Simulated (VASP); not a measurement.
# CO2 in VASP: single point with PBEsol

Aim: the single point of CO2 with PBEsol.

Program: VASP 6.6.1. These are calculated values, not measurements. Logs are shortened: lines on timing, memory, paths and dates and some standing lists are left out, and cuts for length are marked.

## Step 1: The cell of the first run

The cell holds a disordered packing, 30 atoms: a = 8.707 Å, b = 8.707 Å, c = 8.707 Å, α = 90.00°, β = 90.00°, γ = 90.00°.

## Step 2: Single point, PBEsol

INCAR

```
SYSTEM = CO2
  PREC = Accurate
  ENCUT = 520
  EDIFF = 1E-6
  ISMEAR = -1
  SIGMA = 0.05
  LREAL = .FALSE.
  LASPH = .TRUE.
  NELM = 120
  ALGO = Normal
  ISIF = 2
  LWAVE = .FALSE.
  LCHARG = .FALSE.
  GGA = PS
  NBANDS = 101
  GGA_COMPAT = .FALSE.
```

KPOINTS

```
Automatic mesh
0
G
  1 1 1
  0 0 0
```

POSCAR

```
CO2
1.0
    8.7065880000      0.0000000000      0.0000000000
    0.0000000000      8.7065880000      0.0000000000
    0.0000000000      0.0000000000      8.7065880000
C O
10 20
Direct
    0.0748513654      0.1430755653      0.5337567369
    0.0200652655      0.3322426650      0.1353343009
    0.6041631923      0.0527301855      0.0878989565
    0.9723786172      0.7225677843      0.7374186076
    0.2665797440      0.0924816932     -0.0794685588
    0.6708483277      0.3446240938      0.7678783009
    0.5381901613      0.7149643465      0.5203760647
    0.9735846005      0.8671364718      0.1693200597
    0.3908764260      0.6551935155      0.9931559872
    0.2314454296      0.5688451090      0.4005817204
   -0.0179404377      0.1973907574      0.6130530123
    0.1611308586      0.0996946220      0.4410223615
   -0.0676843788      0.2366943285      0.1618429631
    0.1021525309      0.4303867370      0.1000736454
    0.6131678678      0.1068041809      0.2089796830
    0.5922067290      0.0060528878     -0.0365240666
    0.9418959528      0.5961692456      0.7861288486
    0.9917202927      0.8391346874      0.6787848466
    0.2594931562      0.0576460032      0.0509384388
    0.2868632351      0.1242047976     -0.2094965330
    0.7136549932      0.3005080750      0.8863058640
    0.6276741245      0.3882577193      0.6487501189
    0.6280186911      0.7506959098      0.4311103270
    0.4534152759      0.6677931700      0.6168777023
    0.9702767605      0.8696403229      0.3058258872
    0.9785348750      0.8745101985      0.0349735166
    0.4916966325      0.5723252323      1.0236501371
    0.2950179795      0.7411399276      0.9522329528
    0.3122003706      0.6246763945      0.3086857906
    0.1603268697      0.4998169202      0.4893535792
```

Potentials or basis: VASP PAW PBE potentials, release 64 (C, O).

Run with:

```bash
cat potpaw_PBE.64/C/POTCAR potpaw_PBE.64/O/POTCAR > POTCAR
mpirun -np 1 vasp_gam > vasp.out
```

OUTCAR:

```text
SYSTEM = CO2
   PREC = Accurate
   ENCUT = 520
   EDIFF = 1E-6
   ISMEAR = -1
   LREAL = .FALSE.
   LASPH = .TRUE.
   NELM = 120
   ISIF = 2
   GGA = PS

 ion  position               nearest neighbor table
   1  0.075  0.143  0.534-  11 1.16  12 1.17
   2  0.020  0.332  0.135-  13 1.15  14 1.16
   3  0.604  0.053  0.088-  15 1.16  16 1.16
   4  0.972  0.723  0.737-  18 1.15  17 1.21
   5  0.267  0.092  0.921-  19 1.18  20 1.18
   6  0.671  0.345  0.768-  21 1.16  22 1.17
   7  0.538  0.715  0.520-  23 1.15  24 1.19
   8  0.974  0.867  0.169-  26 1.17  25 1.19
   9  0.391  0.655  0.993-  27 1.17  28 1.18
  10  0.231  0.569  0.401-  30 1.16  29 1.17
  11  0.982  0.197  0.613-   1 1.16
  12  0.161  0.100  0.441-   1 1.17
  13  0.932  0.237  0.162-   2 1.15
  14  0.102  0.430  0.100-   2 1.16
  15  0.613  0.107  0.209-   3 1.16
  16  0.592  0.006  0.963-   3 1.16
[... 12 lines left out ...]
  29  0.312  0.625  0.309-  10 1.17
  30  0.160  0.500  0.489-  10 1.16

  LATTYP: Found a simple cubic cell.
 ALAT       =     8.7065880000

  Lattice vectors:

 A1 = (   8.7065880000,   0.0000000000,   0.0000000000)
 A2 = (   0.0000000000,   8.7065880000,   0.0000000000)
 A3 = (   0.0000000000,   0.0000000000,   8.7065880000)

Analysis of symmetry for initial positions (statically):
=====================================================================
 Subroutine PRICEL returns:
 Original cell was already a primitive cell.

 Routine SETGRP: Setting up the symmetry group for a
 simple cubic supercell.

 Subroutine GETGRP returns: Found  1 space group operations
 (whereof  1 operations were pure point group operations)
 out of a pool of 48 trial point group operations.

The static configuration has the point symmetry C_1 .

Analysis of symmetry for dynamics (positions and initial velocities):
=====================================================================
 Subroutine PRICEL returns:
 Original cell was already a primitive cell.

 Routine SETGRP: Setting up the symmetry group for a
 simple cubic supercell.

 Subroutine GETGRP returns: Found  1 space group operations
 (whereof  1 operations were pure point group operations)
 out of a pool of 48 trial point group operations.

The dynamic configuration has the point symmetry C_1 .

 Subroutine INISYM returns: Found  1 space group operations
[... 130 lines left out ...]
   LREAL  =      F    real-space projection
   EDIFFG = 0.1E-04   stopping-criterion for IOM
   NSW    =      0    number of steps for IOM
   IBRION =     -1    ionic relax: 0-MD 1-quasi-New 2-CG
   NFREE  =      0    steps in history (QN), initial steepest desc. (CG)
   ISIF   =      2    stress and relaxation
   ISYM   =      2    0-nonsym 1-usesym 2-fastsym
   POTIM  = 0.5000    time-step for ionic-motion
   TEBEG  =    0.0;   TEEND  =   0.0 temperature during run
   PSTRESS=    0.0 pullay stress
   NELECT =     160.0000    total number of electrons
   NUPDOWN=      -1.0000    fix difference up-down
   EMIN   =  10.00;   EMAX   =-10.00  energy-range for DOS
   EFERMI =   0.00;   METHOD = LEGACY
   ISMEAR =    -1;   SIGMA  =   0.05  broadening in eV -4-tet -1-fermi 0-gaus
   EFERMI_NEDOS =   21; number of points for ismear=-14 and -15
   IALGO  =     38    algorithm
   IMIX   =      4    mixing-type and parameters
     AMIX     =   0.40;   BMIX     =  1.00
     AMIX_MAG =   1.60;   BMIX_MAG =  1.00
  volume/ion in A,a.u.               =      22.00       148.46
  Fermi-wavevector in a.u.,A,eV,Ry     =   1.020783  1.929000 14.177247  1.041998
  Thomas-Fermi vector in A             =   2.154372
   LORBIT       =      0    0 simple, 1 ext, 2 COOP (PROOUT), +10 PAW based schemes
   GGA     = PS    functional components
   LHFCALC =     F    Hartree Fock is set to
   AEXX    =    0.0000 exact exchange contribution
   IVDW    =     0    specifies the selected vdW correction
   LEPSILON=     F    determine dielectric tensor
   LRPA    =     F    only Hartree local field effects (RPA)
 non-spin polarized calculation
  energy-cutoff  :      520.00
  volume of cell :      660.00
 maximum number of plane-waves:      8923
 NGX is ok and might be reduce to    70

 number of electron     159.9999992 magnetization

 Free energy of the ion-electron system (eV)
  ---------------------------------------------------
  ext. energy  EPLUGINS =         0.00000000
  ---------------------------------------------------
  free energy    TOTEN  =      -237.18372693 eV

  energy without entropy =     -237.18372693  energy(sigma->0) =     -237.18372693

 E-fermi :  -4.0266     XC(G=0):  -6.0427

 val. band max:       -5.2386382954   @ k =   0.0000   0.0000   0.0000
 cond. band min:       1.0451468869   @ k =   0.0000   0.0000   0.0000
 fundamental gap:      6.2837851824
 Fermi energy:        -4.0266433904

 k-point     1 :       0.0000    0.0000    0.0000
  band No.  band energies     occupation
      1     -26.1507      2.00000
      2     -26.1014      2.00000
      3     -25.9493      2.00000
      4     -25.8545      2.00000
      5     -25.8252      2.00000
      6     -25.7622      2.00000
[... 84 lines left out ...]
     91       2.8295      0.00000
     92       2.8732      0.00000
 [bands above 92 left out]

------------------------ aborting loop because EDIFF is reached ----------------------------------------

  FORCE on cell =-STRESS in cart. coord.  units (eV):
  Direction    XX          YY          ZZ          XY          YZ          ZX
  --------------------------------------------------------------------------------------
  -------------------------------------------------------------------------------------
  Total        6.2350422      4.3992947      6.0329510      2.4678816     -0.5180019     -2.2794960
  in kB       15.1358216     10.6794689     14.6452368      5.9908841     -1.2574709     -5.5335703
  external PRESSURE =      13.4868424 kB  Pullay stress =       0.0000000 kB

 VOLUME and BASIS-vectors are now :
 -----------------------------------------------------------------------------
  energy-cutoff  :      520.00
  volume of cell :      660.00
      direct lattice vectors                 reciprocal lattice vectors
     8.706588000  0.000000000  0.000000000     0.114855555  0.000000000  0.000000000
     0.000000000  8.706588000  0.000000000     0.000000000  0.114855555  0.000000000
     0.000000000  0.000000000  8.706588000     0.000000000  0.000000000  0.114855555

 POSITION                                       TOTAL-FORCE (eV/Angst)
 -----------------------------------------------------------------------------------
      0.65170      1.24570      4.64720        -0.185492      0.433741     -0.727233
      0.17470      2.89270      1.17830        -0.355746      0.010440     -0.402949
      5.26020      0.45910      0.76530        -0.107139      0.418139     -0.130348
      8.46610      6.29110      6.42040        -1.470720     -4.966513      1.492180
      2.32100      0.80520      8.01469         0.779699     -0.225457     -0.279411
      5.84080      3.00050      6.68560        -0.069891      0.160970     -0.523782
[... 22 lines left out ...]
      2.71820      5.43880      2.68760         0.050919      0.678619     -0.310032
      1.39590      4.35170      4.26060        -1.163998     -0.437916      1.050495
 -----------------------------------------------------------------------------------
    total drift:                                0.000245     -0.000199      0.000160

  FREE ENERGIE OF THE ION-ELECTRON SYSTEM (eV)
  ---------------------------------------------------
  free  energy   TOTEN  =      -237.1837269324 eV

  energy  without entropy=     -237.1837269323  energy(sigma->0) =     -237.18372693
```

Wall time 1.8 min (1 thread of Intel Xeon 8481C, shared host); peak memory 0.68 GiB.

What came out:

| Property | Result |
| --- | --- |
| Free energy | -237.1837 eV |
| Pressure | 1.3 GPa |
| Largest force | 5.390 eV/Å |

Forces on the atoms (eV/Å):
```
C   -0.185  0.434 -0.727
C   -0.356  0.010 -0.403
C   -0.107  0.418 -0.130
C   -1.471 -4.967  1.492
C    0.780 -0.225 -0.279
C   -0.070  0.161 -0.524
C   -2.158 -1.726  2.948
C    0.101  0.586  1.597
C   -0.319  0.616 -0.788
C    1.006 -0.217 -0.753
O   -0.699  0.189  1.080
O    0.894 -0.527 -0.303
O   -1.243 -1.675  0.732
O    1.595  1.614 -0.300
O    0.172  0.404  1.585
O   -0.084 -0.944 -1.387
O    0.805  2.628 -0.657
O    0.668  2.295 -0.812
O   -0.341  0.362 -0.169
O   -0.419 -0.005  0.453
O    0.419 -0.337  1.137
O   -0.217  0.213 -0.656
O    1.728  1.052 -1.990
O    0.487  0.808 -0.906
O   -0.038 -0.426 -1.499
O   -0.190 -0.276 -0.126
O    0.409 -0.505  0.354
O   -0.054 -0.202  0.291
O    0.051  0.679 -0.310
O   -1.164 -0.438  1.050
```

Stress tensor (GPa, compression positive):
```
 1.51  0.60 -0.55
 0.60  1.07 -0.13
-0.55 -0.13  1.46
```

Caveat: the k points lie up to 0.72 Å⁻¹ apart; the PAW data sets were made with another functional, which shifts forces and pressure a little.
